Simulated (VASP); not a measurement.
# SnTe (Fm-3m) in VASP: single point with PBEsol

Aim: the single point of SnTe with PBEsol.

All numbers are computed with VASP 6.6.1; they aren't measurements. Logs are shortened: lines on timing, memory, paths and dates and some standing lists are left out, and cuts for length are marked.

### 1 The cell of the first run

Symmetry: Fm-3m, No. 225, cubic system. The conventional cell has a = 6.302 Å, b = 6.302 Å, c = 6.302 Å, α = 90.00°, β = 90.00°, γ = 90.00°. Within 4.1 Å of Te (site symmetry m-3m) lie 6 Sn at 3.15 Å. Sn (site symmetry m-3m) has 6 Te at 3.15 Å within 4.1 Å.

### 2 Single point, PBEsol

Contents of INCAR:

```
PREC     = Accurate       # precision mode
ENCUT    = 500            # plane-wave cutoff, eV
EDIFF    = 1E-6           # SCF threshold, eV
ISMEAR   = 0              # smearing method
SIGMA    = 0.05           # smearing width, eV
LREAL    = False          # projectors in reciprocal space
LASPH    = True           # aspherical terms in the spheres
NELM     = 120            # most SCF steps
ALGO     = Normal         # electronic algorithm
ISIF     = 2              # what is computed and relaxed
LWAVE    = False          # write WAVECAR
LCHARG   = True           # write CHGCAR
GGA      = PS             # functional
LELF     = True           # ELF
LVHAR    = True         
NBANDS   = 17             # bands
GGA_COMPAT= False
```

Contents of KPOINTS:

```
regular mesh
0
Gamma
  9 9 9
```

Contents of POSCAR:

```
SnTe
1.0
    0.0000000000      3.1508500000      3.1508500000
    3.1508500000      0.0000000000      3.1508500000
    3.1508500000      3.1508500000      0.0000000000
Te Sn
1 1
Direct
    0.5000000000      0.5000000000      0.5000000000
    0.0000000000      0.0000000000      0.0000000000
```

Potentials or basis: VASP PAW PBE potentials, release 64 (Te, Sn_d).

On the command line:

```sh
cat potpaw_PBE.64/Te/POTCAR potpaw_PBE.64/Sn_d/POTCAR > POTCAR
mpirun -np 1 vasp_std > vasp.out
```

OUTCAR:

```text
PREC = Accurate
   ENCUT = 500
   EDIFF = 1E-6
   ISMEAR = 0
   LREAL = False
   LASPH = True
   NELM = 120
   ISIF = 2
   GGA = PS

 ion  position               nearest neighbor table
   1  0.500  0.500  0.500-   2 3.15   2 3.15   2 3.15   2 3.15   2 3.15   2 3.15
   2  0.000  0.000  0.000-   1 3.15   1 3.15   1 3.15   1 3.15   1 3.15   1 3.15

  LATTYP: Found a face centered cubic cell.
 ALAT       =     6.3017000000

  Lattice vectors:

 A1 = (   0.0000000000,   3.1508500000,   3.1508500000)
 A2 = (   3.1508500000,   0.0000000000,   3.1508500000)
 A3 = (   3.1508500000,   3.1508500000,   0.0000000000)

Analysis of symmetry for initial positions (statically):
=====================================================================
 Subroutine PRICEL returns:
 Original cell was already a primitive cell.

 Routine SETGRP: Setting up the symmetry group for a
 face centered cubic supercell.

 Subroutine GETGRP returns: Found 48 space group operations
 (whereof 48 operations were pure point group operations)
 out of a pool of 48 trial point group operations.

The static configuration has the point symmetry O_h .

Analysis of symmetry for dynamics (positions and initial velocities):
=====================================================================
 Subroutine PRICEL returns:
 Original cell was already a primitive cell.

 Routine SETGRP: Setting up the symmetry group for a
 face centered cubic supercell.

 Subroutine GETGRP returns: Found 48 space group operations
 (whereof 48 operations were pure point group operations)
 out of a pool of 48 trial point group operations.

The dynamic configuration has the point symmetry O_h .

 Subroutine INISYM returns: Found 48 space group operations
 (whereof 48 operations are pure point group operations),
 and found     1 'primitive' translations

----------------------------------------------------------------------------------------

                                     Primitive cell

  volume of cell :      62.5624

  direct lattice vectors                    reciprocal lattice vectors
     0.000000000  3.150850000  3.150850000    -0.158687338  0.158687338  0.158687338
     3.150850000  0.000000000  3.150850000     0.158687338 -0.158687338  0.158687338
     3.150850000  3.150850000  0.000000000     0.158687338  0.158687338 -0.158687338

  length of vectors
     4.455974803  4.455974803  4.455974803     0.274854533  0.274854533  0.274854533

  position of ions in fractional coordinates (direct lattice)
     0.500000000  0.500000000  0.500000000
     0.000000000  0.000000000  0.000000000

  ion indices of the primitive-cell ions
   primitive index   ion index
                 1           1
                 2           2

----------------------------------------------------------------------------------------

 KPOINTS: regular mesh

Automatic generation of k-mesh.
 Grid dimensions read from file:
 generate k-points for:    9    9    9

 Generating k-lattice:

  Cartesian coordinates                     Fractional coordinates (reciprocal lattice)
    -0.017631926  0.017631926  0.017631926     0.111111111  0.000000000  0.000000000
     0.017631926 -0.017631926  0.017631926     0.000000000  0.111111111  0.000000000
     0.017631926  0.017631926 -0.017631926     0.000000000  0.000000000  0.111111111

  Length of vectors
     0.030539393  0.030539393  0.030539393

  Shift w.r.t. Gamma in fractional coordinates (k-lattice)
     0.000000000  0.000000000  0.000000000

 Subroutine IBZKPT returns following result:
 ===========================================

 Found     35 irreducible k-points:

 Following reciprocal coordinates:
            Coordinates               Weight
  0.000000  0.000000  0.000000      1.000000
  0.111111  0.000000  0.000000      8.000000
  0.222222  0.000000  0.000000      8.000000
  0.333333  0.000000  0.000000      8.000000
  0.444444  0.000000  0.000000      8.000000
  0.111111  0.111111  0.000000      6.000000
[... 16 lines left out ...]
 -0.333333  0.333333  0.000000     12.000000
  0.444444  0.444444  0.000000      6.000000
 [... further k-points ...]
   k-points           NKPTS =     35   k-points in BZ     NKDIM =     35   number of bands    NBANDS=     17
   number of dos      NEDOS =    301   number of ions     NIONS =      2
   total plane-waves  NPLWV =  32768
   dimension x,y,z NGX =    32 NGY =   32 NGZ =   32
   dimension x,y,z NGXF=    64 NGYF=   64 NGZF=   64
   ions per type =               1   1
   NGX,Y,Z   is equivalent  to a cutoff of  11.94, 11.94, 11.94 a.u.
   NGXF,Y,Z  is equivalent  to a cutoff of  23.88, 23.88, 23.88 a.u.
 SYSTEM =  unknown system
   PREC   = accura    normal or accurate (medium, high low for compatibility)
   ISTART =      0    job   : 0-new  1-cont  2-samecut
   ICHARG =      2    charge: 1-file 2-atom 10-const
   ISPIN  =      1    spin polarized calculation?
   LNONCOLLINEAR =      F non collinear calculations
   LSORBIT =      F    spin-orbit coupling
   LASPH  =      T    aspherical Exc in radial PAW
   ENCUT  =  500.0 eV  36.75 Ry    6.06 a.u.   8.12  8.12  8.12*2*pi/ulx,y,z
   NELM   =    120;   NELMIN=  2; NELMDL= -5     # of ELM steps
   EDIFF  = 0.1E-05   stopping-criterion for ELM
   LREAL  =      F    real-space projection
   EDIFFG = 0.1E-04   stopping-criterion for IOM
   NSW    =      0    number of steps for IOM
   IBRION =     -1    ionic relax: 0-MD 1-quasi-New 2-CG
   NFREE  =      0    steps in history (QN), initial steepest desc. (CG)
   ISIF   =      2    stress and relaxation
   ISYM   =      2    0-nonsym 1-usesym 2-fastsym
   POTIM  = 0.5000    time-step for ionic-motion
   TEBEG  =    0.0;   TEEND  =   0.0 temperature during run
   PSTRESS=    0.0 pullay stress
   NELECT =      20.0000    total number of electrons
   NUPDOWN=      -1.0000    fix difference up-down
   EMIN   =  10.00;   EMAX   =-10.00  energy-range for DOS
   EFERMI =   0.00;   METHOD = LEGACY
   ISMEAR =     0;   SIGMA  =   0.05  broadening in eV -4-tet -1-fermi 0-gaus
   EFERMI_NEDOS =   21; number of points for ismear=-14 and -15
   IALGO  =     38    algorithm
   IMIX   =      4    mixing-type and parameters
     AMIX     =   0.40;   BMIX     =  1.00
     AMIX_MAG =   1.60;   BMIX_MAG =  1.00
  volume/ion in A,a.u.               =      31.28       211.10
  Fermi-wavevector in a.u.,A,eV,Ry     =   1.119387  2.115336 17.048485  1.253028
  Thomas-Fermi vector in A             =   2.256026
   LORBIT       =      0    0 simple, 1 ext, 2 COOP (PROOUT), +10 PAW based schemes
   GGA     = PS    functional components
   LHFCALC =     F    Hartree Fock is set to
   AEXX    =    0.0000 exact exchange contribution
   IVDW    =     0    specifies the selected vdW correction
   LEPSILON=     F    determine dielectric tensor
   LRPA    =     F    only Hartree local field effects (RPA)
 non-spin polarized calculation
 Gauss-broadening in eV      SIGMA  =   0.05
  energy-cutoff  :      500.00
  volume of cell :       62.56
 maximum number of plane-waves:      1639
   NGX = 17   NGY = 17   NGZ = 17

 number of electron      20.0000011 magnetization

 Free energy of the ion-electron system (eV)
  ---------------------------------------------------
  ext. energy  EPLUGINS =         0.00000000
  ---------------------------------------------------
  free energy    TOTEN  =        -8.34071610 eV

  energy without entropy =       -8.34071610  energy(sigma->0) =       -8.34071610

 E-fermi :   6.8794     XC(G=0):  -9.6534

 val. band max:        6.5820430011   @ k =   0.4444   0.0000   0.0000
 cond. band min:       7.1028275642   @ k =   0.4444   0.0000   0.0000
 fundamental gap:      0.5207845631
 Fermi energy:         6.8793880379

 k-point     1 :       0.0000    0.0000    0.0000
  band No.  band energies     occupation
      1     -14.9771      2.00000
      2     -14.9771      2.00000
      3     -14.9702      2.00000
      4     -14.9702      2.00000
      5     -14.9702      2.00000
      6      -6.0166      2.00000
[... 9 lines left out ...]
     16      11.5196      0.00000
     17      13.4933      0.00000

 k-point     2 :       0.1111    0.0000    0.0000
  band No.  band energies     occupation
      1     -14.9775      2.00000
      2     -14.9775      2.00000
      3     -14.9700      2.00000
      4     -14.9694      2.00000
      5     -14.9694      2.00000
      6      -5.9121      2.00000
[... 9 lines left out ...]
     16      11.7776      0.00000
     17      14.3942      0.00000

 k-point     3 :       0.2222    0.0000    0.0000
  band No.  band energies     occupation
      1     -14.9790      2.00000
      2     -14.9790      2.00000
      3     -14.9695      2.00000
      4     -14.9674      2.00000
      5     -14.9674      2.00000
      6      -5.6131      2.00000
[... 9 lines left out ...]
     16      12.4915      0.00000
     17      16.1272      0.00000

 k-point     4 :       0.3333    0.0000    0.0000
  band No.  band energies     occupation
      1     -14.9809      2.00000
      2     -14.9809      2.00000
      3     -14.9690      2.00000
      4     -14.9650      2.00000
      5     -14.9650      2.00000
      6      -5.1803      2.00000
[... 9 lines left out ...]
     16      13.6086      0.00000
     17      17.4128      0.00000
[... 343 lines left out ...]
      1     -14.9908      2.00000
      2     -14.9756      2.00000
      3     -14.9709      2.00000
      4     -14.9616      2.00000
      5     -14.9604      2.00000
      6      -4.4348      2.00000
[... 9 lines left out ...]
     16      15.6270      0.00000
     17      17.7787      0.00000

 k-point    23 :      -0.3333    0.3333    0.0000
  band No.  band energies     occupation
      1     -14.9878      2.00000
      2     -14.9781      2.00000
      3     -14.9679      2.00000
      4     -14.9637      2.00000
      5     -14.9617      2.00000
      6      -4.4459      2.00000
[... 9 lines left out ...]
     16      14.4220      0.00000
     17      16.7411      0.00000

 k-point    24 :       0.4444    0.4444    0.0000
  band No.  band energies     occupation
      1     -14.9945      2.00000
      2     -14.9740      2.00000
      3     -14.9724      2.00000
      4     -14.9594      2.00000
      5     -14.9594      2.00000
      6      -4.4948      2.00000
[... 9 lines left out ...]
     16      16.8645      0.00000
     17      17.8872      0.00000

 [... further k-points ...]

------------------------ aborting loop because EDIFF is reached ----------------------------------------

  FORCE on cell =-STRESS in cart. coord.  units (eV):
  Direction    XX          YY          ZZ          XY          YZ          ZX
  --------------------------------------------------------------------------------------
  -------------------------------------------------------------------------------------
  Total       -0.1272900     -0.1272900     -0.1272900      0.0000000      0.0000000      0.0000000
  in kB       -3.2598045     -3.2598045     -3.2598045      0.0000000      0.0000000      0.0000000
  external PRESSURE =      -3.2598045 kB  Pullay stress =       0.0000000 kB

 VOLUME and BASIS-vectors are now :
 -----------------------------------------------------------------------------
  energy-cutoff  :      500.00
  volume of cell :       62.56
      direct lattice vectors                 reciprocal lattice vectors
     0.000000000  3.150850000  3.150850000    -0.158687338  0.158687338  0.158687338
     3.150850000  0.000000000  3.150850000     0.158687338 -0.158687338  0.158687338
     3.150850000  3.150850000  0.000000000     0.158687338  0.158687338 -0.158687338

 POSITION                                       TOTAL-FORCE (eV/Angst)
 -----------------------------------------------------------------------------------
      3.15085      3.15085      3.15085        -0.000000     -0.000000      0.000000
      0.00000      0.00000      0.00000         0.000000      0.000000     -0.000000
 -----------------------------------------------------------------------------------
    total drift:                                0.000000     -0.000000     -0.000000

  FREE ENERGIE OF THE ION-ELECTRON SYSTEM (eV)
  ---------------------------------------------------
  free  energy   TOTEN  =        -8.3407161037 eV

  energy  without entropy=       -8.3407161037  energy(sigma->0) =       -8.34071610
```

It took 20 s on 1 thread of Intel Xeon 8481C, shared host; peak memory 0.19 GiB.

What came out:

```yaml
Free_energy: -8.3407 eV
Pressure: -0.3 GPa
```

Caveat: this odd mesh misses L, so gap, dielectric constants and Born charges aren't listed; the PAW data sets were made with another functional, which shifts forces and pressure a little; spin-orbit coupling is left out, which moves the levels of the heavy elements.
